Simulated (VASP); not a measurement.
Here is a VASP 6.6.1 calculation.

File INCAR:

```
SYSTEM = AcAs
ALGO = Normal ; EDIFF = 1E-6
ENCUT = 500 ; GGA = PS
GGA_COMPAT = .FALSE. ; ISIF = 2
ISMEAR = 0 ; LASPH = .TRUE.
LCHARG = .FALSE. ; LMAXMIX = 6
LREAL = .FALSE. ; LWAVE = .FALSE.
NBANDS = 15 ; NELM = 200
PREC = Accurate ; SIGMA = 0.05
```

Contents of KPOINTS:

```
k-points
0
G
  8 8 8
  0 0 0
```

Contents of POSCAR:

```
AcAs
1.0
    2.2268901115      1.2962974976      3.6613769363
   -2.2636161435      1.2962974976      3.6838294675
   -0.0183630160     -2.5925949951      3.6726032019
Ac As
1 1
Direct
    0.5000000000      0.5000000000      0.5000000000
    0.0000000000      0.0000000000      0.0000000000
```

Potentials or basis: VASP PAW PBE potentials, release 64 (Ac, As).

The run is started by

```sh
$ cat potpaw_PBE.64/Ac/POTCAR potpaw_PBE.64/As/POTCAR > POTCAR
$ mpirun -np 1 vasp_std > vasp.out
```

Question: Predict the band gap on the k mesh.

Answer: Zero (bands 8 and 9 overlap by 0.16 eV).

Question: Estimate the pressure.

Answer: 0.1 GPa.

Stress tensor (GPa, compression positive):
```
 0.10 -0.20  0.55
-0.20  0.09 -0.01
 0.55 -0.01  0.01
```

Caveat: the PAW data sets were made with another functional, which shifts forces and pressure a little; spin-orbit coupling is left out, which moves the levels of the heavy elements.

Run time: the PBEsol single point behind this (2 atoms in its input) needed 4.4 min of wall time on one MPI rank of Intel Xeon 8259CL. The host was shared with other jobs, which can slow a run.
